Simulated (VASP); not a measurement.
A run of VASP 6.6.1:

The input INCAR:

```
SYSTEM = Si
PREC = Accurate
ENCUT = 520
EDIFF = 1E-6
ISMEAR = 0
SIGMA = 0.02
LREAL = Auto
LASPH = .True.
NELM = 80
ALGO = Normal
ISIF = 2
LWAVE = .False.
LCHARG = .False.
GGA = PE
IBRION = 2
NSW = 80
EDIFFG = -0.02
NELECT = 210.0
LUSENCCL = .False.
```

The input KPOINTS:

```
regular mesh
0
Gamma
  2 2 2
  0 0 0
```

POSCAR

```
Si
1.0
    8.2051406440      0.0000000000      8.2051406440
    8.2051406440      8.2051406440      0.0000000000
    0.0000000000      8.2051406440      8.2051406440
Si
53
Direct
    0.1666666667      0.1666666667      0.1666666667
    0.2500000000      0.5833333333      0.2500000000
    0.2500000000      0.9166666667      0.2500000000
    0.5833333333      0.2500000000      0.2500000000
    0.5833333333      0.5833333333      0.2500000000
    0.5833333333      0.9166666667      0.2500000000
    0.9166666667      0.2500000000      0.2500000000
    0.9166666667      0.5833333333      0.2500000000
    0.9166666667      0.9166666667      0.2500000000
    0.2500000000      0.2500000000      0.5833333333
    0.2500000000      0.5833333333      0.5833333333
    0.2500000000      0.9166666667      0.5833333333
    0.5833333333      0.2500000000      0.5833333333
    0.5833333333      0.5833333333      0.5833333333
    0.5833333333      0.9166666667      0.5833333333
    0.9166666667      0.2500000000      0.5833333333
    0.9166666667      0.5833333333      0.5833333333
    0.9166666667      0.9166666667      0.5833333333
    0.2500000000      0.2500000000      0.9166666667
    0.2500000000      0.5833333333      0.9166666667
    0.2500000000      0.9166666667      0.9166666667
    0.5833333333      0.2500000000      0.9166666667
    0.5833333333      0.5833333333      0.9166666667
    0.5833333333      0.9166666667      0.9166666667
    0.9166666667      0.2500000000      0.9166666667
    0.9166666667      0.5833333333      0.9166666667
    0.9166666667      0.9166666667      0.9166666667
    0.1666666667      0.5000000000      0.1666666667
    0.1666666667      0.8333333333      0.1666666667
    0.5000000000      0.1666666667      0.1666666667
    0.5000000000      0.5000000000      0.1666666667
    0.5000000000      0.8333333333      0.1666666667
    0.8333333333      0.1666666667      0.1666666667
    0.8333333333      0.5000000000      0.1666666667
    0.8333333333      0.8333333333      0.1666666667
    0.1666666667      0.1666666667      0.5000000000
    0.1666666667      0.5000000000      0.5000000000
    0.1666666667      0.8333333333      0.5000000000
    0.5000000000      0.1666666667      0.5000000000
    0.5000000000      0.5000000000      0.5000000000
    0.5000000000      0.8333333333      0.5000000000
    0.8333333333      0.1666666667      0.5000000000
    0.8333333333      0.5000000000      0.5000000000
    0.8333333333      0.8333333333      0.5000000000
    0.1666666667      0.1666666667      0.8333333333
    0.1666666667      0.5000000000      0.8333333333
    0.1666666667      0.8333333333      0.8333333333
    0.5000000000      0.1666666667      0.8333333333
    0.5000000000      0.5000000000      0.8333333333
    0.5000000000      0.8333333333      0.8333333333
    0.8333333333      0.1666666667      0.8333333333
    0.8333333333      0.5000000000      0.8333333333
    0.8333333333      0.8333333333      0.8333333333
```

Potentials or basis: VASP PAW PBE potentials, release 64 (Si).

Run with:

```sh
$ cat potpaw_PBE.64/Si/POTCAR > POTCAR
$ mpirun -np 1 vasp_std > vasp.out
```

Hardware: 1 × NVIDIA H100 80GB with 1 thread of Intel(R) Xeon(R) Platinum 8481C CPU @ 2.70GHz (Sapphire Rapids), on a shared host.

Task: How long does it take, and how much memory?

Result: It took 13 min on 1 × NVIDIA H100 80GB with 1 thread of Intel(R) Xeon(R) Platinum 8481C CPU @ 2.70GHz (Sapphire Rapids), with other jobs on the host, peak memory 1.9 GiB. Counts: scf iterations 97, k points 3, ion steps 15.
